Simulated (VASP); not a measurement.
# V2O5 (P2_1/m) in VASP: electric field gradients with r2SCAN

Aim: the electric field gradients of V2O5 with r2SCAN.

Everything below comes from runs of VASP 6.6.1. Logs are shortened: lines on timing, memory, paths and dates and some standing lists are left out, and cuts for length are marked.

## Step 1: The cell of the first run

It takes space group P2_1/m (No. 11, monoclinic). The conventional cell has a = 6.287 Å, b = 3.554 Å, c = 7.217 Å, α = 90.00°, β = 90.14°, γ = 90.00°. Within 2.1 Å of V (site symmetry m) lie 5 O at 1.58 to 2.03 Å. V (site symmetry m) has 5 O at 1.64 to 2.12 Å within 2.2 Å. Within 2.5 Å of O (site symmetry m) lie 3 V at 1.88 to 2.12 Å and 2 O at 2.50 Å. Within 2.3 Å of O (site symmetry m) lie 2 V at 1.73 to 1.86 Å. Within 2.2 Å of O (site symmetry m) lie 2 V at 1.64 to 2.03 Å. Within 2.5 Å of O (site symmetry m) lie 4 V at 1.87 to 2.34 Å and 2 O at 2.50 Å. Within 2.1 Å of O (site symmetry m) lie 1 V at 1.58 Å.

## Step 2: Electric field gradients, r2SCAN

Contents of POSCAR:

```
V2O5
1.0
    6.2872761111      0.0000000000      0.0000000000
    0.0000000000      3.5539259600      0.0000000000
   -0.0175304787      0.0000000000      7.2173975966
V O
4 10
Direct
    0.7417778900      0.2500000000      0.7244881400
    0.2582221100      0.7500000000      0.2755118600
    0.1949306100      0.2500000000      0.9027599100
    0.8050693900      0.7500000000      0.0972400900
    0.7403458200      0.7500000000      0.8087394100
    0.2596541800      0.2500000000      0.1912605900
    0.0374192400      0.2500000000      0.7051715200
    0.9625807600      0.7500000000      0.2948284800
    0.4408945000      0.2500000000      0.8262487800
    0.5591055000      0.7500000000      0.1737512200
    0.1456575100      0.7500000000      0.9688701800
    0.6798551100      0.2500000000      0.5117879200
    0.3201448900      0.7500000000      0.4882120800
    0.8543424900      0.2500000000      0.0311298200
```

Contents of INCAR.step1:

```
  ALGO = Normal
  EDIFF = 1E-4
  ENCUT = 520
  GGA = PE
  ISMEAR = -1
  LASPH = True
  LCHARG = False
  LREAL = False
  LWAVE = True
  NBANDS = 69
  NELM = 100
  PREC = Accurate
  SIGMA = 0.02
```

Contents of INCAR.step2:

```
  ALGO = Normal
  EDIFF = 1E-8
  ENCUT = 520
  ISIF = 2
  ISMEAR = -1
  ISTART = 1
  LASPH = True
  LCHARG = False
  LEFG = True
  LMIXTAU = True
  LREAL = False
  LWAVE = False
  METAGGA = R2SCAN
  NBANDS = 69
  NELM = 100
  PREC = Accurate
  SIGMA = 0.02
```

Contents of KPOINTS:

```
k-points
0
Gamma
  4 6 3
```

Potentials or basis: VASP PAW PBE potentials, release 64 (V_sv, O).

Started as:

```bash
> cat potpaw_PBE.64/V_sv/POTCAR potpaw_PBE.64/O/POTCAR > POTCAR
> cp INCAR.step1 INCAR
> mpirun -np 1 vasp_std > vasp.out
> cp INCAR.step2 INCAR
> mpirun -np 1 vasp_std > vasp.out
```

OUTCAR:

```text
EDIFF = 1E-8
   ENCUT = 520
   ISIF = 2
   ISMEAR = -1
   ISTART = 1
   LASPH = True
   LREAL = False
   METAGGA = R2SCAN
   NELM = 100
   PREC = Accurate

 ion  position               nearest neighbor table
   1  0.742  0.250  0.724-  12 1.58   7 1.86   5 1.88   5 1.88   9 2.03  14 2.32
   2  0.258  0.750  0.276-  13 1.58   8 1.86   6 1.88   6 1.88  10 2.03  11 2.32
   3  0.195  0.250  0.903-   9 1.64   7 1.73  11 1.87  11 1.87   6 2.12  14 2.34
   4  0.805  0.750  0.097-  10 1.64   8 1.73  14 1.87  14 1.87   5 2.12  11 2.34
   5  0.740  0.750  0.809-   1 1.88   1 1.88   4 2.12
   6  0.260  0.250  0.191-   2 1.88   2 1.88   3 2.12
   7  0.037  0.250  0.705-   3 1.73   1 1.86
   8  0.963  0.750  0.295-   4 1.73   2 1.86
   9  0.441  0.250  0.826-   3 1.64   1 2.03
  10  0.559  0.750  0.174-   4 1.64   2 2.03
  11  0.146  0.750  0.969-   3 1.87   3 1.87   2 2.32   4 2.34
  12  0.680  0.250  0.512-   1 1.58
  13  0.320  0.750  0.488-   2 1.58
  14  0.854  0.250  0.031-   4 1.87   4 1.87   1 2.32   3 2.34

  LATTYP: Found a simple monoclinic cell.
 ALAT       =     6.2872761111
 B/A-ratio  =     0.5652568612
 C/A-ratio  =     1.1479405006
 COS(beta)  =    -0.0024289125

  Lattice vectors:

 A1 = (   6.2872761111,   0.0000000000,   0.0000000000)
 A2 = (   0.0000000000,   3.5539259600,   0.0000000000)
 A3 = (  -0.0175304787,   0.0000000000,   7.2173975966)

Analysis of symmetry for initial positions (statically):
=====================================================================
 Subroutine PRICEL returns:
 Original cell was already a primitive cell.

 Routine SETGRP: Setting up the symmetry group for a
 simple monoclinic supercell.

 Subroutine GETGRP returns: Found  4 space group operations
 (whereof  2 operations were pure point group operations)
 out of a pool of  4 trial point group operations.

The static configuration has the point symmetry S_2 .
 The point group associated with its full space group is C_2h.

Analysis of symmetry for dynamics (positions and initial velocities):
=====================================================================
 Subroutine PRICEL returns:
 Original cell was already a primitive cell.

 Routine SETGRP: Setting up the symmetry group for a
 simple monoclinic supercell.

 Subroutine GETGRP returns: Found  4 space group operations
 (whereof  2 operations were pure point group operations)
 out of a pool of  4 trial point group operations.

The dynamic configuration has the point symmetry S_2 .
 The point group associated with its full space group is C_2h.

 Subroutine INISYM returns: Found  4 space group operations
 (whereof  2 operations are pure point group operations),
 and found     1 'primitive' translations

----------------------------------------------------------------------------------------

                                     Primitive cell

  volume of cell :     161.2692

  direct lattice vectors                    reciprocal lattice vectors
     6.287276111  0.000000000  0.000000000     0.159051389  0.000000000  0.000386323
     0.000000000  3.553925960  0.000000000     0.000000000  0.281378963  0.000000000
    -0.017530479  0.000000000  7.217397597     0.000000000  0.000000000  0.138554096

  length of vectors
     6.287276111  3.553925960  7.217418887     0.159051858  0.281378963  0.138554096

  position of ions in fractional coordinates (direct lattice)
     0.741777890  0.250000000  0.724488140
     0.258222110  0.750000000  0.275511860
     0.194930610  0.250000000  0.902759910
     0.805069390  0.750000000  0.097240090
     0.740345820  0.750000000  0.808739410
     0.259654180  0.250000000  0.191260590
     0.037419240  0.250000000  0.705171520
     0.962580760  0.750000000  0.294828480
     0.440894500  0.250000000  0.826248780
     0.559105500  0.750000000  0.173751220
     0.145657510  0.750000000  0.968870180
     0.679855110  0.250000000  0.511787920
     0.320144890  0.750000000  0.488212080
     0.854342490  0.250000000  0.031129820

  ion indices of the primitive-cell ions
   primitive index   ion index
                 1           1
                 2           2
                 3           3
                 4           4
                 5           5
                 6           6
                 7           7
                 8           8
                 9           9
                10          10
                11          11
[... 84 lines left out ...]
   TEBEG  =    0.0;   TEEND  =   0.0 temperature during run
   PSTRESS=    0.0 pullay stress
   NELECT =     112.0000    total number of electrons
   NUPDOWN=      -1.0000    fix difference up-down
   EMIN   =  10.00;   EMAX   =-10.00  energy-range for DOS
   EFERMI =   0.00;   METHOD = LEGACY
   ISMEAR =    -1;   SIGMA  =   0.02  broadening in eV -4-tet -1-fermi 0-gaus
   EFERMI_NEDOS =   21; number of points for ismear=-14 and -15
   IALGO  =     38    algorithm
   IMIX   =      4    mixing-type and parameters
     AMIX     =   0.40;   BMIX     =  1.00
     AMIX_MAG =   1.60;   BMIX_MAG =  1.00
  volume/ion in A,a.u.               =      11.52        77.74
  Fermi-wavevector in a.u.,A,eV,Ry     =   1.449763  2.739655 28.596896  2.101813
  Thomas-Fermi vector in A             =   2.567452
   LORBIT       =      0    0 simple, 1 ext, 2 COOP (PROOUT), +10 PAW based schemes
   METAGGA = R2SCAN    functional components
   LHFCALC =     F    Hartree Fock is set to
   AEXX    =    0.0000 exact exchange contribution
   IVDW    =     0    specifies the selected vdW correction
   LEPSILON=     F    determine dielectric tensor
   LRPA    =     F    only Hartree local field effects (RPA)
 non-spin polarized calculation
  energy-cutoff  :      520.00
  volume of cell :      161.27
 maximum number of plane-waves:      4367
 NGX is ok and might be reduce to    48
   NGX = 23   NGY = 13   NGZ = 27

 number of electron     112.0000015 magnetization

 Free energy of the ion-electron system (eV)
  ---------------------------------------------------
  ext. energy  EPLUGINS =         0.00000000
  ---------------------------------------------------
  free energy    TOTEN  =      -150.48382386 eV

  energy without entropy =     -150.48382386  energy(sigma->0) =     -150.48382386

 E-fermi :   2.0741     XC(G=0): -11.1523

 val. band max:        1.4526001647   @ k =   0.5000   0.5000   0.3333
 cond. band min:       3.2437761234   @ k =   0.0000   0.0000   0.3333
 fundamental gap:      1.7911759587
 Fermi energy:         2.0740806849

 k-point     1 :       0.0000    0.0000    0.0000
  band No.  band energies     occupation
      1     -65.3814      2.00000
      2     -65.3774      2.00000
      3     -65.0986      2.00000
      4     -65.0984      2.00000
      5     -38.2826      2.00000
      6     -38.2414      2.00000
[... 1693 lines left out ...]
     67       5.4973      0.00000
     68       5.6260      0.00000

 [... further k-points ...]

 [bands above 68 left out]

------------------------ aborting loop because EDIFF is reached ----------------------------------------

  FORCE on cell =-STRESS in cart. coord.  units (eV):
  Direction    XX          YY          ZZ          XY          YZ          ZX
  --------------------------------------------------------------------------------------
  -------------------------------------------------------------------------------------
  Total       -1.2986333     -0.6490921     -1.9030464      0.0000000      0.0000000     -0.1874367
  in kB      -12.9016598     -6.4485991    -18.9063820      0.0000000      0.0000000     -1.8621461
  external PRESSURE =     -12.7522137 kB  Pullay stress =       0.0000000 kB

 VOLUME and BASIS-vectors are now :
 -----------------------------------------------------------------------------
  energy-cutoff  :      520.00
  volume of cell :      161.27
      direct lattice vectors                 reciprocal lattice vectors
     6.287276111  0.000000000  0.000000000     0.159051389  0.000000000  0.000386323
     0.000000000  3.553925960  0.000000000     0.000000000  0.281378963  0.000000000
    -0.017530479  0.000000000  7.217397597     0.000000000  0.000000000  0.138554096

 POSITION                                       TOTAL-FORCE (eV/Angst)
 -----------------------------------------------------------------------------------
      4.65106      0.88848      5.22892        -0.068294      0.000000     -0.338327
      1.61868      2.66544      1.98848         0.068294      0.000000      0.338327
      1.20976      0.88848      6.51558         0.108928      0.000000     -0.157485
      5.05999      2.66544      0.70182        -0.108928      0.000000      0.157485
      4.64058      2.66544      5.83699         0.003335      0.000000     -0.016033
      1.62916      0.88848      1.38040        -0.003335      0.000000      0.016033
      0.22290      0.88848      5.08950         0.015879     -0.000000      0.164626
      6.04684      2.66544      2.12789        -0.015879      0.000000     -0.164626
      2.75754      0.88848      5.96337        -0.199204      0.000000      0.075771
      3.51220      2.66544      1.25403         0.199204      0.000000     -0.075771
      0.89880      2.66544      6.99272         0.013017      0.000000     -0.018733
      4.26546      0.88848      3.69378         0.084413     -0.000000      0.397294
      2.00428      2.66544      3.52362        -0.084413      0.000000     -0.397294
      5.37094      0.88848      0.22468        -0.013017      0.000000      0.018733
 -----------------------------------------------------------------------------------
    total drift:                                0.000000     -0.000000     -0.000000

  FREE ENERGIE OF THE ION-ELECTRON SYSTEM (eV)
  ---------------------------------------------------
  free  energy   TOTEN  =      -150.4838238611 eV

  energy  without entropy=     -150.4838238611  energy(sigma->0) =     -150.48382386

 Electric field gradients (V/A^2)
---------------------------------------------------------------------
 ion       V_xx      V_yy      V_zz      V_xy      V_xz      V_yz
---------------------------------------------------------------------
   1      33.426    -9.276   -24.151    -0.000   -25.261    -0.000
   2      33.426    -9.276   -24.151    -0.000   -25.261     0.000
   3     -14.260    -7.881    22.141    -0.000   -21.365     0.000
   4     -14.260    -7.881    22.141     0.000   -21.365    -0.000
   5     -24.600    31.008    -6.408     0.000    10.034     0.000
   6     -24.600    31.008    -6.408     0.000    10.034     0.000
   7      11.733     8.983   -20.716    -0.000    17.588     0.000
   8      11.733     8.983   -20.716    -0.000    17.588    -0.000
   9      13.452     4.187   -17.639     0.000   -13.413     0.000
  10      13.452     4.187   -17.639    -0.000   -13.413    -0.000
  11     -20.430    53.914   -33.484    -0.000    -1.799     0.000
  12      18.778    10.753   -29.532     0.000   -13.269     0.000
  13      18.778    10.753   -29.532     0.000   -13.269     0.000
  14     -20.430    53.914   -33.484    -0.000    -1.799    -0.000
---------------------------------------------------------------------

 Electric field gradients after diagonalization (V/A^2)
 (convention: |V_zz| > |V_xx| > |V_yy|)
----------------------------------------------------------------------
 ion       V_xx      V_yy      V_zz     asymmetry (V_yy - V_xx)/ V_zz
----------------------------------------------------------------------
   1     -33.662    -9.276    42.938       0.568
   2     -33.662    -9.276    42.938       0.568
   3     -24.126    -7.881    32.006       0.508
   4     -24.126    -7.881    32.006       0.508
   5     -29.047    -1.961    31.008       0.874
   6     -29.047    -1.961    31.008       0.874
   7      19.437     8.983   -28.420       0.368
   8      19.437     8.983   -28.420       0.368
   9      18.438     4.187   -22.626       0.630
  10      18.438     4.187   -22.626       0.630
  11     -33.728   -20.187    53.914       0.251
  12      22.183    10.753   -32.936       0.347
  13      22.183    10.753   -32.936       0.347
  14     -33.728   -20.187    53.914       0.251
----------------------------------------------------------------------

           NMR quadrupolar parameters

 Cq : quadrupolar parameter    Cq=e*Q*V_zz/h
 eta: asymmetry parameters     (V_yy - V_xx)/ V_zz
 Q  : nuclear electric quadrupole moment in mb (millibarn)
----------------------------------------------------------------------
 ion       Cq(MHz)       eta       Q (mb)
----------------------------------------------------------------------
   1       0.104       0.568       1.000
   2       0.104       0.568       1.000
   3       0.077       0.508       1.000
   4       0.077       0.508       1.000
   5       0.075       0.874       1.000
   6       0.075       0.874       1.000
   7      -0.069       0.368       1.000
   8      -0.069       0.368       1.000
   9      -0.055       0.630       1.000
  10      -0.055       0.630       1.000
  11       0.130       0.251       1.000
  12      -0.080       0.347       1.000
  13      -0.080       0.347       1.000
  14       0.130       0.251       1.000
----------------------------------------------------------------------
```

Wall time 11 min (1 thread of Intel Xeon 6975P-C (Granite Rapids), shared host); peak memory 0.42 GiB.

What came out:

```yaml
Free_energy: -150.4838 eV
Pressure: -1.3 GPa
Largest_force: 0.406 eV/Å
Band_gap_on_the_k_mesh: 1.79 eV, indirect (least direct gap 2.05 eV)
```

Forces in eV/Å, atoms in the order of the input:
```
V   -0.068  0.000 -0.338
V    0.068  0.000  0.338
V    0.109  0.000 -0.157
V   -0.109  0.000  0.157
O    0.003  0.000 -0.016
O   -0.003  0.000  0.016
O    0.016  0.000  0.165
O   -0.016  0.000 -0.165
O   -0.199  0.000  0.076
O    0.199  0.000 -0.076
O    0.013  0.000 -0.019
O    0.084  0.000  0.397
O   -0.084  0.000 -0.397
O   -0.013  0.000  0.019
```

Electric field gradients, principal values (V/Å²):
| atom | least | middle | greatest (by size) |
| --- | --- | --- | --- |
| 1 V | -9.276 | -33.662 | 42.938 |
| 2 V | -9.276 | -33.662 | 42.938 |
| 3 V | -7.881 | -24.126 | 32.006 |
| 4 V | -7.881 | -24.126 | 32.006 |
| 5 O | -1.961 | -29.047 | 31.008 |
| 6 O | -1.961 | -29.047 | 31.008 |
| 7 O | 8.983 | 19.437 | -28.420 |
| 8 O | 8.983 | 19.437 | -28.420 |
| 9 O | 4.187 | 18.438 | -22.626 |
| 10 O | 4.187 | 18.438 | -22.626 |
| 11 O | -20.187 | -33.728 | 53.914 |
| 12 O | 10.753 | 22.183 | -32.936 |
| 13 O | 10.753 | 22.183 | -32.936 |
| 14 O | -20.187 | -33.728 | 53.914 |

Caveat: without QUAD_EFG the Cq values of the log hold for a quadrupole moment of 1 mb, not for the nuclei; the PAW data sets were made with another functional, which shifts forces and pressure a little.
